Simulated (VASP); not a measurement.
# ZnH2I4 (Pm) in VASP: single point with PBE

Aim: the single point of ZnH2I4 with PBE.

Program: VASP 6.6.1. These are calculated values, not measurements. Logs are shortened: lines on timing, memory, paths and dates and some standing lists are left out, and cuts for length are marked.

## 1. The cell of the first run

It takes space group Pm (No. 6, monoclinic). Conventional cell: a = 7.298 Å, b = 4.271 Å, c = 7.640 Å, α = 90.00°, β = 99.21°, γ = 90.00°. Zn (site symmetry m) has 4 I at 2.59 to 2.71 Å within 3.4 Å. Within 2.3 Å of H (site symmetry m) lie 1 I at 1.73 Å. Within 2.3 Å of H (site symmetry m) lie 1 I at 1.70 Å. I (site symmetry m) has 1 Zn at 2.60 Å and 2 H at 2.87 Å within 3.4 Å. I (site symmetry m) has 2 H at 1.70 to 1.73 Å within 2.3 Å. Within 3.8 Å of I (site symmetry m) lie 2 Zn at 2.71 Å and 1 H at 3.63 Å and 1 I at 3.77 Å. I (site symmetry m) has 1 Zn at 2.59 Å and 2 H at 2.77 Å within 3.4 Å.

## 2. Single point, PBE

INCAR

```
ALGO = Normal
EDIFF = 1E-6
ENCUT = 500
GGA = PE
GGA_COMPAT = False
ISIF = 2
ISMEAR = 0
LASPH = True
LCHARG = False
LREAL = False
LWAVE = False
NBANDS = 30
NELM = 120
PREC = Accurate
SIGMA = 0.1
```

KPOINTS

```
k-points
0
Gamma
  4 2 2
```

POSCAR

```
ZnH2I4
1.0
    0.0000000000      4.2707476334      0.0000000000
   -1.0480855170      0.0000000000      7.2221858508
    7.6394346037      0.0000000000     -0.1267857462
Zn H I
1 2 4
Direct
    0.0000000000      0.3673620480      0.4923461994
    0.5000000000      0.7846024250      0.6670522538
    0.5000000000      0.0845347135      0.8512149035
    0.0000000000      0.3418179032      0.8284127310
    0.5000000000      0.8629462259      0.8929228531
    0.5000000000      0.1844125411      0.3321151473
    0.0000000000      0.7076731634      0.4359349020
```

Potentials or basis: VASP PAW PBE potentials, release 64 (Zn, H, I).

Run with:

```
$ cat potpaw_PBE.64/Zn/POTCAR potpaw_PBE.64/H/POTCAR potpaw_PBE.64/I/POTCAR > POTCAR
$ mpirun -np 1 vasp_std > vasp.out
```

OUTCAR:

```text
EDIFF = 1E-6
   ENCUT = 500
   GGA = PE
   ISIF = 2
   ISMEAR = 0
   LASPH = True
   LREAL = False
   NELM = 120
   PREC = Accurate

 ion  position               nearest neighbor table
   1  0.000  0.367  0.492-   7 2.59   4 2.60   6 2.71   6 2.71
   2  0.500  0.785  0.667-   5 1.73
   3  0.500  0.085  0.851-   5 1.70
   4  0.000  0.342  0.828-   1 2.60
   5  0.500  0.863  0.893-   3 1.70   2 1.73
   6  0.500  0.184  0.332-   1 2.71   1 2.71
   7  0.000  0.708  0.436-   1 2.59

  LATTYP: Found a simple monoclinic cell.
 ALAT       =     7.2978388386
 B/A-ratio  =     0.5852071727
 C/A-ratio  =     1.0469519514
 COS(beta)  =    -0.1600180167

  Lattice vectors:

 A1 = (  -1.0480855170,   0.0000000000,   7.2221858508)
 A2 = (   0.0000000000,  -4.2707476334,   0.0000000000)
 A3 = (   7.6394346037,   0.0000000000,  -0.1267857462)

Analysis of symmetry for initial positions (statically):
=====================================================================
 Subroutine PRICEL returns:
 Original cell was already a primitive cell.

 Routine SETGRP: Setting up the symmetry group for a
 simple monoclinic supercell.

 Subroutine GETGRP returns: Found  2 space group operations
 (whereof  2 operations were pure point group operations)
 out of a pool of  4 trial point group operations.

The static configuration has the point symmetry C_1h.

Analysis of symmetry for dynamics (positions and initial velocities):
=====================================================================
 Subroutine PRICEL returns:
 Original cell was already a primitive cell.

 Routine SETGRP: Setting up the symmetry group for a
 simple monoclinic supercell.

 Subroutine GETGRP returns: Found  2 space group operations
 (whereof  2 operations were pure point group operations)
 out of a pool of  4 trial point group operations.

The dynamic configuration has the point symmetry C_1h.

 Subroutine INISYM returns: Found  2 space group operations
 (whereof  2 operations are pure point group operations),
 and found     1 'primitive' translations

----------------------------------------------------------------------------------------

                                     Primitive cell
[... 87 lines left out ...]
   NELM   =    120;   NELMIN=  2; NELMDL= -5     # of ELM steps
   EDIFF  = 0.1E-05   stopping-criterion for ELM
   LREAL  =      F    real-space projection
   EDIFFG = 0.1E-04   stopping-criterion for IOM
   NSW    =      0    number of steps for IOM
   IBRION =     -1    ionic relax: 0-MD 1-quasi-New 2-CG
   NFREE  =      0    steps in history (QN), initial steepest desc. (CG)
   ISIF   =      2    stress and relaxation
   ISYM   =      2    0-nonsym 1-usesym 2-fastsym
   POTIM  = 0.5000    time-step for ionic-motion
   TEBEG  =    0.0;   TEEND  =   0.0 temperature during run
   PSTRESS=    0.0 pullay stress
   NELECT =      42.0000    total number of electrons
   NUPDOWN=      -1.0000    fix difference up-down
   EMIN   =  10.00;   EMAX   =-10.00  energy-range for DOS
   EFERMI =   0.00;   METHOD = LEGACY
   ISMEAR =     0;   SIGMA  =   0.10  broadening in eV -4-tet -1-fermi 0-gaus
   EFERMI_NEDOS =   21; number of points for ismear=-14 and -15
   IALGO  =     38    algorithm
   IMIX   =      4    mixing-type and parameters
     AMIX     =   0.40;   BMIX     =  1.00
     AMIX_MAG =   1.60;   BMIX_MAG =  1.00
  volume/ion in A,a.u.               =      33.58       226.61
  Fermi-wavevector in a.u.,A,eV,Ry     =   0.922067  1.742454 11.567772  0.850207
  Thomas-Fermi vector in A             =   2.047553
   LORBIT       =      0    0 simple, 1 ext, 2 COOP (PROOUT), +10 PAW based schemes
   GGA     = PE    functional components
   LHFCALC =     F    Hartree Fock is set to
   AEXX    =    0.0000 exact exchange contribution
   IVDW    =     0    specifies the selected vdW correction
   LEPSILON=     F    determine dielectric tensor
   LRPA    =     F    only Hartree local field effects (RPA)
 non-spin polarized calculation
 Gauss-broadening in eV      SIGMA  =   0.10
  energy-cutoff  :      500.00
  volume of cell :      235.06
 maximum number of plane-waves:      5986
 NGX is ok and might be reduce to    32

 number of electron      42.0000011 magnetization

 Free energy of the ion-electron system (eV)
  ---------------------------------------------------
  ext. energy  EPLUGINS =         0.00000000
  ---------------------------------------------------
  free energy    TOTEN  =       -14.77127046 eV

  energy without entropy =      -14.77127046  energy(sigma->0) =      -14.77127046

 E-fermi :   1.4457     XC(G=0):  -7.4411

 val. band max:        1.0089518723   @ k =   0.0000   0.0000   0.5000
 cond. band min:       2.9364985219   @ k =   0.0000   0.0000   0.0000
 fundamental gap:      1.9275466496
 Fermi energy:         1.4457480540

 k-point     1 :       0.0000    0.0000    0.0000
  band No.  band energies     occupation
      1     -13.2471      2.00000
      2     -10.9023      2.00000
      3     -10.2775      2.00000
      4     -10.2248      2.00000
      5      -5.2274      2.00000
      6      -5.1258      2.00000
[... 385 lines left out ...]
     29       7.3493      0.00000
     30       8.3779      0.00000

------------------------ aborting loop because EDIFF is reached ----------------------------------------

  FORCE on cell =-STRESS in cart. coord.  units (eV):
  Direction    XX          YY          ZZ          XY          YZ          ZX
  --------------------------------------------------------------------------------------
  -------------------------------------------------------------------------------------
  Total       -0.0175167      0.1748539      0.0036029      0.0000000      0.0000000     -0.0081452
  in kB       -0.1193921      1.1917887      0.0245573      0.0000000      0.0000000     -0.0555170
  external PRESSURE =       0.3656513 kB  Pullay stress =       0.0000000 kB

 VOLUME and BASIS-vectors are now :
 -----------------------------------------------------------------------------
  energy-cutoff  :      500.00
  volume of cell :      235.06
      direct lattice vectors                 reciprocal lattice vectors
     0.000000000  4.270747633  0.000000000     0.000000000  0.234151040  0.000000000
    -1.048085517  0.000000000  7.222185851     0.002303498  0.000000000  0.138796520
     7.639434604  0.000000000 -0.126785746     0.131215766  0.000000000  0.019042067

 POSITION                                       TOTAL-FORCE (eV/Angst)
 -----------------------------------------------------------------------------------
      3.37622      0.00000      2.59073         0.002303      0.000000      0.011139
      4.27357      2.13537      5.58197         0.011118      0.000000      0.000896
      6.41420      2.13537      0.50260         0.001706      0.000000     -0.008024
      5.97035      0.00000      2.36364         0.004274      0.000000     -0.001432
      5.91698      2.13537      6.11915        -0.013001      0.000000      0.006589
      2.34389      2.13537      1.28975        -0.007380      0.000000     -0.009674
      2.58859      0.00000      5.05568         0.000980      0.000000      0.000507
 -----------------------------------------------------------------------------------
    total drift:                               -0.001455      0.000000      0.001493

  FREE ENERGIE OF THE ION-ELECTRON SYSTEM (eV)
  ---------------------------------------------------
  free  energy   TOTEN  =       -14.7712704649 eV

  energy  without entropy=      -14.7712704648  energy(sigma->0) =      -14.77127046
```

Wall time 57 s (1 thread of Intel Xeon 8481C, shared host); peak memory 0.33 GiB.

What came out:

```
Free energy            : -14.7713 eV
Pressure               : 0.0 GPa
Largest force          : 0.015 eV/Å
Band gap on the k mesh : 1.93 eV
```

Forces on the atoms (eV/Å):
```
Zn   0.002  0.000  0.011
H    0.011  0.000  0.001
H    0.002  0.000 -0.008
I    0.004  0.000 -0.001
I   -0.013  0.000  0.007
I   -0.007  0.000 -0.010
I    0.001  0.000  0.001
```

Caveat: the k points lie up to 0.44 Å⁻¹ apart; spin-orbit coupling is left out, which moves the levels of the heavy elements; this functional lacks dispersion, which binds layers or chains, so the pressure and a relaxed spacing across them are unreliable.
